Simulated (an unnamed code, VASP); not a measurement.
# One calculation of Cu, two programs

The input INCAR:

```
  PREC = Accurate
  ENCUT = 520
  EDIFF = 1E-7
  ISMEAR = 0
  SIGMA = 0.15
  LREAL = F
  LASPH = T
  NELM = 100
  ALGO = Normal
  ISIF = 2
  LWAVE = F
  LCHARG = F
  GGA = PE
  NBANDS = 42
```

KPOINTS

```
regular mesh
0
Gamma
  26 26 5
```

File POSCAR:

```
Cu
1.0
   -2.5680103729      0.0000000000      0.0000000000
   -1.2840051864     -2.2239622201      0.0000000000
    0.0000000000      0.0000000000     13.0805844728
Cu
6
Direct
    0.3333333333      0.3333333333      0.8816434872
    0.3333333333      0.3333333333      0.2404598817
    0.3333333333      0.3333333333      0.5610516845
    0.6666666667      0.6666666667      0.0801639803
    0.6666666667      0.6666666667      0.4007557831
    0.6666666667      0.6666666667      0.7213475859
```

Input for the unnamed code:

```yaml
crystal:
  lattice:
    - [-2.5680103729, 0.0, 0.0]
    - [-1.2840051864, -2.2239622201, 0.0]
    - [0.0, 0.0, 13.0805844728]
  atoms:
    - { symbol: Cu, position: [0.3333333333, 0.3333333333, 0.8816434872] }
    - { symbol: Cu, position: [0.3333333333, 0.3333333333, 0.2404598817] }
    - { symbol: Cu, position: [0.3333333333, 0.3333333333, 0.5610516845] }
    - { symbol: Cu, position: [0.6666666667, 0.6666666667, 0.0801639803] }
    - { symbol: Cu, position: [0.6666666667, 0.6666666667, 0.4007557831] }
    - { symbol: Cu, position: [0.6666666667, 0.6666666667, 0.7213475859] }
basis:
  ecutwfc: 420
kpoints:
  mp_grid: { grid: [26, 26, 5] }
hamiltonian:
  xc: pbe
scf:
  occupations: { method: gaussian, width: 0.15 }
output:
  forces: true
  stress: true
  eigenvalues: true
```

Alike in both runs: task single point; functional PBE; k mesh 26 × 26 × 5; occupations gaussian, width 0.15 eV; no spin polarisation.

|  | VASP | unnamed code |
| --- | --- | --- |
| version | VASP 6.6.1 | unnamed code |
| potentials or method | VASP PAW PBE potentials, release 64 (Cu) | scalar-relativistic, plane waves, PAW |
| plane-wave cutoff (eV) | 520 | 420 |
| valence electrons in the cell | 66 | 114 |

```csv
,VASP,unnamed code,unnamed code less VASP
gap on the k mesh at the Fermi level (eV),none,none,-
pressure (GPa),-2.2,-2.7,-0.53
"traceless stress, the component that is largest in VASP (GPa)",-1.50,-1.47,+0.035
rms of the force components (eV/Å),0.217,0.215,-0.0017
```

Atom by atom the forces differ by 0.002 eV/Å (rms over components). A gap of «none» marks a metal or a gap that the smearing closes. VASP's potentials hold 66 valence electrons a cell and the unnamed code's 114, so a difference there can come from the potentials and not from the codes.

How long it took:

- unnamed code: 51 s of wall time on 2 threads of an Arm Neoverse V1, started by `dft run input.yaml --threads 2 --pin off --max-ram 5120MiB --backend cpu --events-out ev --progress --plain --runs-dir out`.

Each run was timed once on a host shared with other jobs, which can slow it. A run may also have computed things that aren't shown. The unnamed code was a development build. These times show the scale of the cost.
